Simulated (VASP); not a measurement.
Set up this calculation in VASP 6.6.1, as the native input.

| Quantity | Value |
| --- | --- |
| Task | single point |
| Functional | PBE |
| Potentials or basis | VASP PAW PBE potentials, release 64 (W_sv, C) |
| Cutoff | 520 eV |
| k mesh | 2 × 2 × 2 |
| Occupations | fermi-dirac, width 0.36 eV |
| Spin | no spin polarisation |
| Dipole correction | no |
| Further INCAR settings | LREAL = Auto; ALGO = Normal; EDIFF = 1e-06; NBANDS = 86 |

The structure of WC lies in POSCAR:

```
WC
1.0
   -3.0400810000     -5.2655740000      0.0000000000
    4.5601210000     -2.6327870000      0.0000000000
    0.0000000000      0.0000000000      5.9269890000
W C
8 8
Direct
    0.7647770358      0.4461469631     -0.0005061592
    0.7490878187      0.5227246481      0.5086899942
    0.4853573082     -0.0116168999     -0.0034924985
    0.4871891977      0.0233096059      0.5113220220
    0.2792034233      0.5244380626     -0.0084191147
    0.2539465296      0.5153192250      0.5087743541
    0.0109596453     -0.0276926403      0.0152016479
   -0.0052120728     -0.0111499505      0.4931846508
    0.5154193026      0.6538020436      0.2011982813
    0.5091685592      0.6972213374      0.7745079331
    0.2400477913      0.1402736308      0.2600308521
    0.2262178599      0.1885960082      0.7523381602
    0.0073654632      0.6843001764      0.2703058838
   -0.0018611694      0.6905610387      0.7390767892
    0.7111802101      0.1746544542      0.2494015089
    0.8059734118      0.1698912059      0.7798226047
```

These files were run (other wordings do the same):

INCAR

```
SYSTEM = WC
PREC = Accurate
ENCUT = 520
EDIFF = 1E-6
ISMEAR = -1
SIGMA = 0.36
LREAL = Auto
LASPH = .True.
NELM = 80
ALGO = Normal
ISIF = 2
LWAVE = .False.
LCHARG = .False.
GGA = PE
NBANDS = 86
```

KPOINTS

```
Automatic mesh
0
Gamma
  2 2 2
  0 0 0
```

Potentials or basis: VASP PAW PBE potentials, release 64 (W_sv, C).

The run is started by

```sh
$ cat potpaw_PBE.64/W_sv/POTCAR potpaw_PBE.64/C/POTCAR > POTCAR
$ mpirun -np 1 vasp_std > vasp.out
```

It gave:

```json
{
 "Pressure": "-20.7 GPa",
 "Largest force": "5.536 eV/Å",
 "Band gap on the k mesh": "zero (filled and empty bands touch)"
}
```

Caveat: the k points lie up to 0.60 Å⁻¹ apart; so wide a smearing shifts energies and pressures; spin-orbit coupling is left out, which moves the levels of the heavy elements; forces of over 1 eV/Å act on the atoms, so gaps and moduli don't describe the material at rest.

Run time: 3.9 min on 1 thread of Intel(R) Xeon(R) Platinum 8259CL CPU @ 2.50GHz (Skylake/Cascade Lake), on a shared host, peak memory 0.33 GiB.
